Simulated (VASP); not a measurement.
Input of a VASP 6.6.1 run:

Contents of INCAR:

```
PREC     = Accurate       # precision mode
ENCUT    = 500            # plane-wave cutoff, eV
EDIFF    = 1E-6           # SCF threshold, eV
ISMEAR   = 0              # smearing method
SIGMA    = 0.2            # smearing width, eV
LREAL    = F              # projectors in reciprocal space
LASPH    = T              # aspherical terms in the spheres
NELM     = 120            # most SCF steps
ALGO     = Normal         # electronic algorithm
ISIF     = 2              # what is computed and relaxed
LWAVE    = F              # write WAVECAR
LCHARG   = F              # write CHGCAR
GGA      = PE             # functional
NBANDS   = 50             # bands
GGA_COMPAT= F
```

Contents of KPOINTS:

```
regular mesh
0
Gamma
  5 5 2
```

File POSCAR:

```
TaGe3W2
1.0
    3.4317369586      0.0000000000      0.0000000000
    0.0000000000      3.4317369586      0.0000000000
    0.0000000000      0.0000000000      8.4622631619
Ta Ge W
1 3 2
Direct
    0.0000000000      0.0000000000      0.0000000000
    0.0000000000      0.0000000000      0.6800261871
    0.0000000000      0.0000000000      0.3199738129
    0.5000000000      0.5000000000      0.5000000000
    0.5000000000      0.5000000000      0.1928426385
    0.5000000000      0.5000000000      0.8071573615
```

Potentials or basis: VASP PAW PBE potentials, release 64 (Ta_pv, Ge_d, W_sv).

Launch:

```bash
$ cat potpaw_PBE.64/Ta_pv/POTCAR potpaw_PBE.64/Ge_d/POTCAR potpaw_PBE.64/W_sv/POTCAR > POTCAR
$ mpirun -np 1 vasp_std > vasp.out
```

Question: Predict the pressure.

Answer: 0.6 GPa.

Question: Estimate the band gap on the k mesh.

Answer: Zero (an odd number of electrons rules out a gap without spin polarisation).

Question: Estimate the largest force.

Answer: 0.036 eV/Å.

Forces in eV/Å, atoms in the order of the input:
```
Ta   0.000  0.000  0.000
Ge   0.000  0.000 -0.036
Ge   0.000  0.000  0.036
Ge   0.000  0.000  0.000
W    0.000  0.000 -0.032
W    0.000  0.000  0.032
```

Caveat: the k points lie up to 0.37 Å⁻¹ apart, too coarse for converged energies and pressures of a metal; spin-orbit coupling is left out, which moves the levels of the heavy elements; an odd number of electrons without spin polarisation forces a metal; a magnetic or distorted state may lie lower.

The PBE single point behind this (6 atoms in its input) took 45 s (wall time) on one MPI rank of Intel Xeon 8481C. The host was shared with other jobs.
